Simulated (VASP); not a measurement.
Set up this calculation in VASP 6.6.1, as the native input.

| Item | Value |
| --- | --- |
| Task | single point |
| Functional | PBE |
| Dispersion | D3(BJ) |
| Potentials or basis | VASP PAW PBE potentials, release 64 (Y_sv, Zr_sv) |
| Cutoff | 520 eV |
| k mesh | 3 × 3 × 3 |
| Occupations | gaussian, width 0.1 eV |
| Spin | no spin polarisation |
| Dipole correction | no |
| Further INCAR settings | ALGO = Fast; EDIFF = 1e-07; NBANDS = 24 |

The structure of YZr2 lies in POSCAR:

```
YZr2
1.0
    2.6924334530      1.5544771789      3.0063987149
   -2.6924334530      1.5544771789      3.0063987149
    0.0000000000     -3.1089543578      3.0063987149
Y Zr
1 2
Direct
    0.0296626286      0.0296626286      0.0296626286
    0.6905235572      0.6905235572      0.6905235572
    0.3691565242      0.3691565242      0.3691565242
```

One way to write it, as run:

INCAR

```
SYSTEM = YZr2
PREC = Accurate
ENCUT = 520
EDIFF = 1E-7
ISMEAR = 0
SIGMA = 0.1
LREAL = .False.
LASPH = .True.
NELM = 100
ALGO = Fast
ISIF = 2
LWAVE = .False.
LCHARG = .False.
GGA = PE
IVDW = 12
NBANDS = 24
```

KPOINTS

```
Automatic mesh
0
Gamma
  3 3 3
  0 0 0
```

Potentials or basis: VASP PAW PBE potentials, release 64 (Y_sv, Zr_sv).

The run is started by

```console
$ cat potpaw_PBE.64/Y_sv/POTCAR potpaw_PBE.64/Zr_sv/POTCAR > POTCAR
$ mpirun -np 1 vasp_std > vasp.out
```

It gave:

```yaml
Pressure: -0.1 GPa
Largest_force: 0.009 eV/Å
Band_gap_on_the_k_mesh: zero (an odd number of electrons rules out a gap without spin polarisation)
Dispersion_energy_per_atom: -0.473 eV
```

Caveat: the k points lie up to 0.51 Å⁻¹ apart, too coarse for converged energies and pressures of a metal.

Run time: 15 s on 1 thread of Intel(R) Xeon(R) 6975P-C (Granite Rapids), with other jobs on the host, peak memory 0.19 GiB.
